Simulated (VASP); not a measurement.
Nd2CdC2:

```
CELL_PARAMETERS angstrom
4.19935 0.00000 0.00000
0.00000 4.19935 0.00000
0.00000 0.00000 6.40923
ATOMIC_POSITIONS crystal
Nd 0.50000 0.50000 0.00000
Nd 0.00000 0.00000 0.00000
Cd 0.50000 0.50000 0.50000
C 0.00000 0.50000 0.00000
C 0.50000 0.00000 0.00000
```

The cell was generated, and may not be a known phase.

| Property | Result |
| --- | --- |
| Program | VASP 6.6.1 |
| Task | relaxation of cell and atoms |
| Functional | PBE |
| Potentials or basis | VASP PAW PBE potentials, release 64 (Nd_3, Cd, C), 4f in core |
| Cutoff | 600 eV |
| k mesh | 4 × 4 × 3 |
| Occupations | gaussian, width 0.2 eV |
| Spin | no spin polarisation |

At the start: pressure 43.2 GPa; volume 22.60 Å³/atom.

**Question.** How do energy, volume and symmetry change on relaxing?

**Answer.** Over 7 steps the energy falls by 1375.7 meV/atom and the volume is 32.95 Å³/atom (+45.8 %); space group P4/mmm (No. 123, to 0.1 Å) before and after.

Step by step:
| step | energy change (eV) | largest force (eV/Å) | pressure (GPa) | volume (Å³) |
| --- | --- | --- | --- | --- |
| 1 | 0.0000 | 0.0000 | 43.24 | 113.02 |
| 2 | -2.1724 | 0.0000 | -9.17 | 235.78 |
| 3 | -6.8432 | 0.0000 | -1.11 | 164.23 |
| 4 | -6.8645 | 0.0000 | -0.13 | 161.65 |
| 5 | -6.8665 | 0.0000 | 0.30 | 160.59 |
| 6 | -6.8721 | 0.0000 | 0.22 | 161.78 |
| 7 | -6.8784 | 0.0000 | 0.04 | 164.76 |

Final structure:
```
Nd Cd C
1.0
     4.99023    0.00000    0.00000
     0.00000    4.99023    0.00000
     0.00000    0.00000    6.61626
Nd Cd C
2 1 2
Direct
  0.50000 0.50000 0.00000
  0.00000 0.00000 0.00000
  0.50000 0.50000 0.50000
  0.00000 0.50000 0.00000
  0.50000 0.00000 0.00000
```

Caveat: the k points lie up to 0.32 Å⁻¹ apart in the final cell, too coarse for converged energies and pressures of a metal; the volume moved by over 15 % at a fixed basis, so the end points are rough.

Run time: the PBE cell relaxation behind this (5 atoms in its input) needed 10 min on one MPI rank of Intel Xeon Platinum 8175M (Skylake/Cascade Lake). Launch command: `mpirun -np 1 vasp_std > vasp.out`. The host was shared, so the time is rough.
